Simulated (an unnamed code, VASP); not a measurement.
**Pt in VASP and in the unnamed code**

Contents of INCAR:

```
SYSTEM = Pt
ALGO     = Normal         ! electronic algorithm
EDIFF    = 1E-7           ! SCF threshold, eV
EDIFFG   = -0.04          ! ionic threshold
ENCUT    = 600            ! plane-wave cutoff, eV
GGA      = PS             ! functional
IBRION   = 2              ! ionic algorithm
ISIF     = 3              ! what is computed and relaxed
ISMEAR   = 0              ! smearing method
LASPH    = .TRUE.         ! aspherical terms in the spheres
LCHARG   = .FALSE.        ! write CHGCAR
LREAL    = .FALSE.        ! projectors in reciprocal space
LWAVE    = .FALSE.        ! write WAVECAR
NELM     = 100            ! most SCF steps
NSW      = 90             ! ionic steps
PREC     = Accurate       ! precision mode
SIGMA    = 0.1            ! smearing width, eV
```

KPOINTS

```
k-points
0
G
  6 6 4
  0 0 0
```

File POSCAR:

```
Pt
1.0
    3.5578603427      0.0000000000      0.0000000000
   -1.7789301714      3.0811974399      0.0000000000
    0.0000000000      0.0000000000      5.8704695655
Pt
4
Direct
    0.3333333333      0.6666666667      0.4375000000
    0.6666666667      0.3333333333      0.9375000000
    0.6666666667      0.3333333333      0.5625000000
    0.3333333333      0.6666666667      0.0625000000
```

Input for the unnamed code:

```yaml
crystal:
  lattice:
    - [3.5578603427, 0.0, 0.0]
    - [-1.7789301714, 3.0811974399, 0.0]
    - [0.0, 0.0, 5.8704695655]
  atoms:
    - { symbol: Pt, position: [0.3333333333, 0.6666666667, 0.4375] }
    - { symbol: Pt, position: [0.6666666667, 0.3333333333, 0.9375] }
    - { symbol: Pt, position: [0.6666666667, 0.3333333333, 0.5625] }
    - { symbol: Pt, position: [0.3333333333, 0.6666666667, 0.0625] }
basis:
  ecutwfc: 420
kpoints:
  mp_grid: { grid: [6, 6, 4] }
hamiltonian:
  xc: pbesol
scf:
  occupations: { method: gaussian, width: 0.1 }
  lower_state_search: "off"
output:
  forces: true
  stress: true
  eigenvalues: true
relax:
  adjacent_minimum: "off"
  f_tol: 0.04
  max_steps: 70
  cell: { stress_tol: 0.4 }
```

Alike in both runs: task relaxation of cell and atoms; functional PBEsol; k mesh 6 × 6 × 4; occupations gaussian, width 0.1 eV; no spin polarisation.

|  | VASP | unnamed code |
| --- | --- | --- |
| version | VASP 6.6.1 | unnamed code |
| potentials or method | VASP PAW PBE potentials, release 64 (Pt), cutoff 600 eV | scalar-relativistic, plane waves, PAW |
| valence electrons in the cell | 40 | 72 |

VASP gave:

- gap on the k mesh at the Fermi level, each at its own relaxed structure (eV): none
- relaxed volume (Å³/atom): 22.93
- relaxed length of the cell vector where the two differ most in proportion (Å): 6.598

What did the unnamed code give for the same quantities?

gap on the k mesh at the Fermi level, each at its own relaxed structure (eV): none; relaxed volume (Å³/atom): 22.96; relaxed length of the cell vector where the two differ most in proportion (Å): 6.644.

VASP's potentials were made for PBE, not for PBEsol. A gap of «none» marks a metal or a gap that the smearing closes. VASP's potentials hold 40 valence electrons a cell and the unnamed code's 72, so a difference there can come from the potentials and not from the codes.

Spin-orbit coupling is off throughout. Noted on VASP's run: the volume moved by over 15 %.
